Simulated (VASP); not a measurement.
# ReP2 (P-4m2) in VASP: single point with PBE

Aim: the single point of ReP2 with PBE.

Program: VASP 6.6.1. These are calculated values, not measurements. Logs are shortened: lines on timing, memory, paths and dates and some standing lists are left out, and cuts for length are marked.

## (1) The cell of the first run

It takes space group P-4m2 (No. 115, tetragonal). Conventional cell: a = 3.065 Å, b = 3.065 Å, c = 5.477 Å, α = 90.00°, β = 90.00°, γ = 90.00°. Re (site symmetry -4m2) has 4 P at 2.30 Å and 4 Re at 3.06 Å within 3.1 Å. Within 3.1 Å of P (site symmetry 2mm) lie 2 Re at 2.30 Å and 8 P at 2.98 to 3.06 Å.

## (2) Single point, PBE

INCAR reads:

```
ALGO     = Normal         # electronic algorithm
EDIFF    = 1E-6           # SCF threshold, eV
ENCUT    = 600            # plane-wave cutoff, eV
GGA      = PE             # functional
GGA_COMPAT= False        
ISIF     = 2              # what is computed and relaxed
ISMEAR   = 0              # smearing method
LASPH    = True           # aspherical terms in the spheres
LCHARG   = True           # write CHGCAR
LELF     = True           # ELF
LREAL    = False          # projectors in reciprocal space
LVHAR    = True         
LWAVE    = False          # write WAVECAR
NBANDS   = 16             # bands
NELM     = 120            # most SCF steps
PREC     = Accurate       # precision mode
SIGMA    = 0.1            # smearing width, eV
```

KPOINTS reads:

```
k-points
0
Gamma
  14 14 8
```

POSCAR reads:

```
ReP2
1.0
    3.0648105658      0.0000000000      0.0000000000
    0.0000000000      3.0648105658      0.0000000000
    0.0000000000      0.0000000000      5.4769166691
Re P
1 2
Direct
    0.0000000000      0.0000000000      0.0000000000
    0.5000000000      0.0000000000      0.3136019040
    0.0000000000      0.5000000000      0.6863980960
```

Potentials or basis: VASP PAW PBE potentials, release 64 (Re, P).

Launch:

```console
$ cat potpaw_PBE.64/Re/POTCAR potpaw_PBE.64/P/POTCAR > POTCAR
$ mpirun -np 1 vasp_std > vasp.out
```

OUTCAR:

```text
EDIFF = 1E-6
   ENCUT = 600
   GGA = PE
   ISIF = 2
   ISMEAR = 0
   LASPH = True
   LREAL = False
   NELM = 120
   PREC = Accurate

 ion  position               nearest neighbor table
   1  0.000  0.000  0.000-   2 2.30   3 2.30   3 2.30   2 2.30
   2  0.500  0.000  0.314-   1 2.30   1 2.30
   3  0.000  0.500  0.686-   1 2.30   1 2.30

  LATTYP: Found a simple tetragonal cell.
 ALAT       =     3.0648105658
 C/A-ratio  =     1.7870326898

  Lattice vectors:

 A1 = (   3.0648105658,   0.0000000000,   0.0000000000)
 A2 = (   0.0000000000,   3.0648105658,   0.0000000000)
 A3 = (   0.0000000000,   0.0000000000,   5.4769166691)

Analysis of symmetry for initial positions (statically):
=====================================================================
 Subroutine PRICEL returns:
 Original cell was already a primitive cell.

 Routine SETGRP: Setting up the symmetry group for a
 simple tetragonal supercell.

 Subroutine GETGRP returns: Found  8 space group operations
 (whereof  8 operations were pure point group operations)
 out of a pool of 16 trial point group operations.

The static configuration has the point symmetry D_2d.

Analysis of symmetry for dynamics (positions and initial velocities):
=====================================================================
 Subroutine PRICEL returns:
 Original cell was already a primitive cell.

 Routine SETGRP: Setting up the symmetry group for a
 simple tetragonal supercell.

 Subroutine GETGRP returns: Found  8 space group operations
 (whereof  8 operations were pure point group operations)
 out of a pool of 16 trial point group operations.

The dynamic configuration has the point symmetry D_2d.

 Subroutine INISYM returns: Found  8 space group operations
 (whereof  8 operations are pure point group operations),
 and found     1 'primitive' translations

----------------------------------------------------------------------------------------

                                     Primitive cell

  volume of cell :      51.4450

[... 82 lines left out ...]
   ISTART =      0    job   : 0-new  1-cont  2-samecut
   ICHARG =      2    charge: 1-file 2-atom 10-const
   ISPIN  =      1    spin polarized calculation?
   LNONCOLLINEAR =      F non collinear calculations
   LSORBIT =      F    spin-orbit coupling
   LASPH  =      T    aspherical Exc in radial PAW
   ENCUT  =  600.0 eV  44.10 Ry    6.64 a.u.   6.12  6.12 10.94*2*pi/ulx,y,z
   NELM   =    120;   NELMIN=  2; NELMDL= -5     # of ELM steps
   EDIFF  = 0.1E-05   stopping-criterion for ELM
   LREAL  =      F    real-space projection
   EDIFFG = 0.1E-04   stopping-criterion for IOM
   NSW    =      0    number of steps for IOM
   IBRION =     -1    ionic relax: 0-MD 1-quasi-New 2-CG
   NFREE  =      0    steps in history (QN), initial steepest desc. (CG)
   ISIF   =      2    stress and relaxation
   ISYM   =      2    0-nonsym 1-usesym 2-fastsym
   POTIM  = 0.5000    time-step for ionic-motion
   TEBEG  =    0.0;   TEEND  =   0.0 temperature during run
   PSTRESS=    0.0 pullay stress
   NELECT =      17.0000    total number of electrons
   NUPDOWN=      -1.0000    fix difference up-down
   EMIN   =  10.00;   EMAX   =-10.00  energy-range for DOS
   EFERMI =   0.00;   METHOD = LEGACY
   ISMEAR =     0;   SIGMA  =   0.10  broadening in eV -4-tet -1-fermi 0-gaus
   EFERMI_NEDOS =   21; number of points for ismear=-14 and -15
   IALGO  =     38    algorithm
   IMIX   =      4    mixing-type and parameters
     AMIX     =   0.40;   BMIX     =  1.00
     AMIX_MAG =   1.60;   BMIX_MAG =  1.00
  volume/ion in A,a.u.               =      17.15       115.72
  Fermi-wavevector in a.u.,A,eV,Ry     =   1.131818  2.138826 17.429232  1.281012
  Thomas-Fermi vector in A             =   2.268518
   LORBIT       =      0    0 simple, 1 ext, 2 COOP (PROOUT), +10 PAW based schemes
   GGA     = PE    functional components
   LHFCALC =     F    Hartree Fock is set to
   AEXX    =    0.0000 exact exchange contribution
   IVDW    =     0    specifies the selected vdW correction
   LEPSILON=     F    determine dielectric tensor
   LRPA    =     F    only Hartree local field effects (RPA)
 non-spin polarized calculation
 Gauss-broadening in eV      SIGMA  =   0.10
  energy-cutoff  :      600.00
  volume of cell :       51.45
 maximum number of plane-waves:      1760
   NGX = 13   NGY = 13   NGZ = 21

 number of electron      16.9999999 magnetization

 Free energy of the ion-electron system (eV)
  ---------------------------------------------------
  ext. energy  EPLUGINS =         0.00000000
  ---------------------------------------------------
  free energy    TOTEN  =       -21.90960119 eV

  energy without entropy =      -21.90219660  energy(sigma->0) =      -21.90589889

 E-fermi :   6.7046     XC(G=0): -11.2581

 val. band max:        6.6967921330   @ k =   0.4286   0.4286   0.3750
 cond. band min:       6.7092328149   @ k =   0.3571   0.2857   0.3750
 fundamental gap:      0.0124406819
 Fermi energy:         6.7046081529

 k-point     1 :       0.0000    0.0000    0.0000
  band No.  band energies     occupation
      1      -6.7324      2.00000
      2      -3.2260      2.00000
      3       0.1194      2.00000
      4       3.1637      2.00000
      5       4.5544      2.00000
      6       4.5544      2.00000
[... 433 lines left out ...]
      3       1.5803      2.00000
      4       1.7994      2.00000
      5       3.4432      2.00000
      6       4.3707      2.00000
[... 8 lines left out ...]
     15      15.0635      0.00000
     16      16.4901      0.00000

 [... further k-points ...]

------------------------ aborting loop because EDIFF is reached ----------------------------------------

  FORCE on cell =-STRESS in cart. coord.  units (eV):
  Direction    XX          YY          ZZ          XY          YZ          ZX
  --------------------------------------------------------------------------------------
  -------------------------------------------------------------------------------------
  Total        0.1482062      0.1482062      0.2890192      0.0000000      0.0000000      0.0000000
  in kB        4.6156585      4.6156585      9.0010635      0.0000000      0.0000000      0.0000000
  external PRESSURE =       6.0774602 kB  Pullay stress =       0.0000000 kB

 VOLUME and BASIS-vectors are now :
 -----------------------------------------------------------------------------
  energy-cutoff  :      600.00
  volume of cell :       51.45
      direct lattice vectors                 reciprocal lattice vectors
     3.064810566  0.000000000  0.000000000     0.326284440  0.000000000  0.000000000
     0.000000000  3.064810566  0.000000000     0.000000000  0.326284440  0.000000000
     0.000000000  0.000000000  5.476916669     0.000000000  0.000000000  0.182584483

 POSITION                                       TOTAL-FORCE (eV/Angst)
 -----------------------------------------------------------------------------------
      0.00000      0.00000      0.00000         0.000000      0.000000      0.000000
      1.53241      0.00000      1.71757        -0.000000      0.000000      0.073762
      0.00000      1.53241      3.75935         0.000000      0.000000     -0.073762
 -----------------------------------------------------------------------------------
    total drift:                               -0.000000     -0.000000     -0.000000

  FREE ENERGIE OF THE ION-ELECTRON SYSTEM (eV)
  ---------------------------------------------------
  free  energy   TOTEN  =       -21.9096011852 eV

  energy  without entropy=      -21.9021966039  energy(sigma->0) =      -21.90589889
```

OSZICAR:

```text
N       E                     dE             d eps       ncg     rms          rms(c)
DAV:   1     0.505676987351E+02    0.50568E+02   -0.78290E+03  8680   0.112E+03
DAV:   2    -0.201181295503E+02   -0.70686E+02   -0.65039E+02  9112   0.232E+02
DAV:   3    -0.228646250732E+02   -0.27465E+01   -0.26604E+01  9384   0.475E+01
DAV:   4    -0.228911284853E+02   -0.26503E-01   -0.26446E-01  7424   0.363E+00
DAV:   5    -0.228916725856E+02   -0.54410E-03   -0.54383E-03  8992   0.521E-01    0.321E+01
DAV:   6    -0.222877933223E+02    0.60388E+00   -0.23656E+00 10392   0.410E+01    0.953E+00
DAV:   7    -0.222461730913E+02    0.41620E-01   -0.18248E+00 10392   0.343E+01    0.106E+01
DAV:   8    -0.219083579871E+02    0.33782E+00   -0.55314E-01 10112   0.202E+01    0.121E+00
DAV:   9    -0.219102571149E+02   -0.18991E-02   -0.49577E-02  8792   0.156E+00    0.269E-01
DAV:  10    -0.219096863470E+02    0.57077E-03   -0.15072E-03  9304   0.633E-01    0.884E-02
DAV:  11    -0.219095968311E+02    0.89516E-04   -0.31173E-04  9016   0.126E-01    0.534E-02
DAV:  12    -0.219096016399E+02   -0.48087E-05   -0.48835E-05  7504   0.469E-02    0.209E-02
DAV:  13    -0.219096011852E+02    0.45464E-06   -0.28239E-06  7592   0.157E-02
   1 F= -.21909601E+02 E0= -.21905899E+02  d E =-.740458E-02
```

It took 2.1 min on 1 thread of Intel Xeon (Emerald Rapids), shared host; peak memory 0.31 GiB.

Results:

```yaml
Free_energy: -21.9096 eV
Pressure: 0.6 GPa
Largest_force: 0.074 eV/Å
Band_gap_on_the_k_mesh: zero (an odd number of electrons rules out a gap without spin polarisation)
```

Forces in eV/Å, atoms in the order of the input:
```
Re   0.000  0.000  0.000
P    0.000  0.000  0.074
P    0.000  0.000 -0.074
```

Caveat: spin-orbit coupling is left out, which moves the levels of the heavy elements; an odd number of electrons without spin polarisation forces a metal; a magnetic or distorted state may lie lower.
